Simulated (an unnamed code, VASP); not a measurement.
**Two plane-wave programs on BeS**

```xyz
2
Lattice="0.0221 2.4320 2.4320 2.4320 0.0221 2.4320 2.4320 2.4320 0.0221" Properties=species:S:1:pos:R:3 pbc="T T T"
Be    0.0023    0.0023    0.0023
S     1.2193    1.2193    1.2193
```

Change from the starting cell: epitaxial_111 strain -1.0%.

Alike in both runs: task single point; functional PBE; k mesh 10 × 10 × 10; occupations fermi-dirac, width 0.02 eV; no spin polarisation.

|  | VASP | unnamed code |
| --- | --- | --- |
| version | VASP 6.6.1 | unnamed code |
| potentials or method | VASP PAW PBE potentials, release 64 (Be, S) | plane waves, PAW |
| plane-wave cutoff (eV) | 520 | 420 |
| valence electrons in the cell | 8 | 8 |

VASP gave:

```
gap on the k mesh at the Fermi level (eV)                     : 3.06
pressure (GPa)                                                : 2.1
traceless stress, the component that is largest in VASP (GPa) : -0.79
```

**Question.** Estimate the unnamed code's values.

**Answer.** gap on the k mesh at the Fermi level (eV): 3.06; pressure (GPa): 2.0; traceless stress, the component that is largest in VASP (GPa): -0.79.

Time and hardware:

|  | VASP | unnamed code |
| --- | --- | --- |
| wall time | not given | 1.2 s |
| run on | 1 core | 2 threads |
| processor | Intel Xeon 6975P-C | AMD EPYC 7R13 (Zen 3) |
| launch command | `mpirun -np 1 vasp_std > vasp.out` | `dft run input.yaml --threads 2 --pin off --max-ram 29491MiB --backend cpu --events-out ev --progress --plain --runs-dir out` |

Each time is that of a single run on a shared host, so it is rough. A time includes anything else that the run computed. The unnamed code was a development build.
